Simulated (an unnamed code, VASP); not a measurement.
# Two plane-wave programs on LuSb

POSCAR

```
LuSb
1.0
    4.9506979897      0.0000000000      0.0000000000
   -2.4753489948      4.2874302255      0.0000000000
    0.0000000000      0.0000000000     24.6000000000
Lu Sb
1 1
Direct
    0.3333333333      0.6666666667      0.3333333333
    0.6666666667      0.3333333333      0.3333333333
```

Contents of INCAR.step1:

```
  ALGO = Normal
  DIPOL = 0.5 0.5 0.333
  EDIFF = 1E-5
  ENCUT = 580
  GGA = PE
  GGA_COMPAT = False
  IDIPOL = 3
  ISIF = 2
  ISMEAR = 0
  KPAR = 4
  LASPH = True
  LCHARG = False
  LDIPOL = True
  LREAL = False
  LWAVE = True
  NBANDS = 22
  NELM = 120
  NELMDL = -8
  PREC = Accurate
  SIGMA = 0.01
```

The input INCAR.step2:

```
  AEXX = 0.1
  ALGO = Normal
  DIPOL = 0.5 0.5 0.333
  EDIFF = 1E-6
  ENCUT = 580
  GGA_COMPAT = False
  IDIPOL = 3
  ISIF = 2
  ISMEAR = 0
  ISTART = 1
  KPAR = 4
  LASPH = True
  LCHARG = False
  LDIPOL = True
  LHFCALC = True
  LMIXTAU = True
  LREAL = False
  LWAVE = False
  METAGGA = R2SCAN
  NBANDS = 22
  NELM = 120
  PREC = Accurate
  PRECFOCK = Normal
  SIGMA = 0.01
```

Contents of KPOINTS:

```
k-points
0
Gamma
  6 6 1
```

Input for the unnamed code:

```yaml
crystal:
  lattice:
    - [4.9506979897, 0.0, 0.0]
    - [-2.4753489948, 4.2874302255, 0.0]
    - [0.0, 0.0, 24.6]
  atoms:
    - { symbol: Lu, position: [0.3333333333, 0.6666666667, 0.3333333333] }
    - { symbol: Sb, position: [0.6666666667, 0.3333333333, 0.3333333333] }
  periodic: [true, true, false]
kpoints:
  mp_grid: { grid: [6, 6, 1] }
  band_path:
    path:
      - [0.0, 0.0, 0.0]
      - [0.5, 0.0, 0.0]
      - [0.3333333333, 0.3333333333, 0.0]
      - [0.0, 0.5, 0.0]
    npoints: 1
hamiltonian:
  xc: r2scanh
scf:
  occupations: { method: fixed }
  n_extra_bands: 4
output:
  forces: true
  stress: true
  eigenvalues: true
```

Alike in both runs: task single point; functional r2SCANh; k mesh 6 × 6 × 1; no spin polarisation.

```csv
,VASP,unnamed code
version,VASP 6.6.1,unnamed code
potentials or method,"VASP PAW PBE potentials, release 64 (Lu, Sb)","plane waves, PAW"
plane-wave cutoff (eV),580,500
occupations,"gaussian, width 0.01 eV",fixed
valence electrons in the cell,30,40
```

```tsv
	VASP	unnamed code	unnamed code less VASP
gap on the k mesh at the Fermi level (eV)	2.66	2.66	-0.004
```

VASP's potentials were made for PBE, not for r2SCANh. VASP's potentials hold 30 valence electrons a cell and the unnamed code's 40, so a difference there can come from the potentials and not from the codes. The unnamed code's warnings: stress exchange threshold loose, stress scf threshold loose.

Neither program's run includes spin-orbit coupling.

Run times:

|  | unnamed code | VASP |
| --- | --- | --- |
| wall time | 60 s | not given |
| run on | 2 threads | 4 cores (one MPI rank each) |
| processor | AMD EPYC 7R13 (Zen 3) | Intel Xeon Platinum 8488C (Sapphire Rapids) |
| GPUs | 1 NVIDIA H100 GPU | none |
| launch command | not recorded | `mpirun -np 4 vasp_std > vasp.out` |

Each run was timed once on a host shared with other jobs, which can slow it. A time includes anything else that the run computed. The unnamed code was a development build.
